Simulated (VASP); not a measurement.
Write the native input for VASP 6.6.1 that does the following.

```
Task                   : single point
Functional             : PBE
Potentials or basis    : VASP PAW PBE potentials, release 64 (As, Ti_sv, N)
Cutoff                 : 520 eV
k mesh                 : 3 × 3 × 3
Occupations            : methfessel-paxton, width 0.1 eV
Spin                   : no spin polarisation
Dipole correction      : no
Further INCAR settings : LREAL = Auto; ALGO = Normal; EDIFF = 1e-06; NBANDS = 148
```

The structure of Ti14AsN16 (a cell with a defect) lies in POSCAR:

```
Ti14AsN16
1.0
   -4.2465873500      4.2465873500      4.2465873500
    4.2465873500     -4.2465873500      4.2465873500
    4.2465873500      4.2465873500     -4.2465873500
As Ti N
1 14 16
Direct
    0.0233565496      0.0472224393      0.0234341642
   -0.0049033385      0.2573419571      0.7457651847
    0.0072343844      0.5029831433      0.4953486219
   -0.0000451627      0.7376884841      0.2445132132
    0.2507191070     -0.0011136506      0.7478387830
    0.2616505433      0.2573220488      0.5113222815
    0.2444738960      0.7376877471      0.0001602928
    0.4934137696     -0.0125702386      0.4935997786
    0.5111922919      0.2572671719      0.2617104829
    0.4952070891      0.5029313642      0.0072868968
    0.4927478504      0.7378090436      0.7374284342
    0.7476507658     -0.0011369314      0.2507376238
    0.7455808920      0.2573079517     -0.0047892527
    0.7472185205      0.4950072143      0.7473603906
    0.7371020657      0.7377211633      0.4928065586
   -0.0019479853     -0.0033872871      0.4981710298
   -0.0084157601      0.2413678560      0.2494242020
   -0.0047771696      0.4983366592     -0.0046691422
   -0.0003666983      0.7437129808      0.7436108537
    0.2494531008     -0.0017041791      0.2495773278
    0.2492232741      0.2413005293     -0.0083890924
    0.2484744839      0.4975412195      0.7486012288
    0.2498165598      0.7531642814      0.5028891565
    0.4980482746     -0.0033648246     -0.0018100730
    0.4979964722      0.2481095447      0.7496705400
    0.5025767225      0.4983552599      0.5027030521
    0.5028048014      0.7531839838      0.2500005066
    0.7482944024     -0.0017614245      0.7483970570
    0.7495859335      0.2481410549      0.4981283846
    0.7485341294      0.4975956445      0.2486639312
    0.7435685360      0.7437634890     -0.0002102035
```

The input as run:

INCAR

```
ALGO     = Normal         # electronic algorithm
EDIFF    = 1E-6           # SCF threshold, eV
ENCUT    = 520            # plane-wave cutoff, eV
GGA      = PE             # functional
GGA_COMPAT= F            
ISIF     = 2              # what is computed and relaxed
ISMEAR   = 1              # smearing method
LASPH    = T              # aspherical terms in the spheres
LCHARG   = T              # write CHGCAR
LELF     = T              # ELF
LREAL    = Auto         
LVHAR    = T            
LWAVE    = F              # write WAVECAR
NBANDS   = 148            # bands
NELM     = 120            # most SCF steps
PREC     = Accurate       # precision mode
SIGMA    = 0.1            # smearing width, eV
```

KPOINTS

```
k-points
0
Gamma
  3 3 3
```

Potentials or basis: VASP PAW PBE potentials, release 64 (As, Ti_sv, N).

Launch:

```bash
$ cat potpaw_PBE.64/As/POTCAR potpaw_PBE.64/Ti_sv/POTCAR potpaw_PBE.64/N/POTCAR > POTCAR
$ mpirun -np 1 vasp_std > vasp.out
```

It gave:

The pressure is 1.5 GPa and the largest force is 0.108 eV/Å. The band gap on the k mesh is zero (an odd number of electrons rules out a gap without spin polarisation).

Caveat: an odd number of electrons without spin polarisation forces a metal; a magnetic or distorted state may lie lower.

Wall time 48 min on 1 thread of Intel Xeon 8259CL, on a shared host, peak memory 0.65 GiB.
